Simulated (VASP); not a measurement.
Here is a VASP 6.6.1 calculation.

Contents of INCAR:

```
SYSTEM = Fe
PREC = Accurate
ENCUT = 520
EDIFF = 1E-6
ISMEAR = -1
SIGMA = 0.1
LREAL = .FALSE.
LASPH = .TRUE.
NELM = 60
ALGO = Normal
ISIF = 2
LWAVE = .FALSE.
LCHARG = .TRUE.
GGA = RE
LELF = .TRUE.
LVHAR = .TRUE.
NBANDS = 15
```

The input KPOINTS:

```
regular mesh
0
G
  13 13 13
  0 0 0
```

Contents of POSCAR:

```
Fe
1.0
    0.0000000000      2.3503803785      2.3503803785
    2.3503803785      0.0000000000      2.3503803785
    2.3503803785      2.3503803785      0.0000000000
Fe
2
Direct
    0.1250000000      0.1250000000      0.1250000000
    0.8750000000      0.8750000000      0.8750000000
```

Potentials or basis: VASP PAW PBE potentials, release 64 (Fe).

Command:

```bash
$ cat potpaw_PBE.64/Fe/POTCAR > POTCAR
$ mpirun -np 1 vasp_std > vasp.out
```

Q: Predict the band gap on the k mesh.

A: Zero (band 8 reaches 5.09 eV, above the bottom of band 9 at 4.19 eV).

Q: Predict the pressure.

A: 21.8 GPa.

Caveat: the PAW data sets were made with another functional, which shifts forces and pressure a little; the run has no spin polarisation. Spin polarisation is off, so any magnetic state and its effect on volume and gap are missing.

The revPBE single point behind this (2 atoms in its input) took 18 s of wall time on one MPI rank of Intel Xeon Platinum 8559C (Emerald Rapids). The host was shared with other jobs.
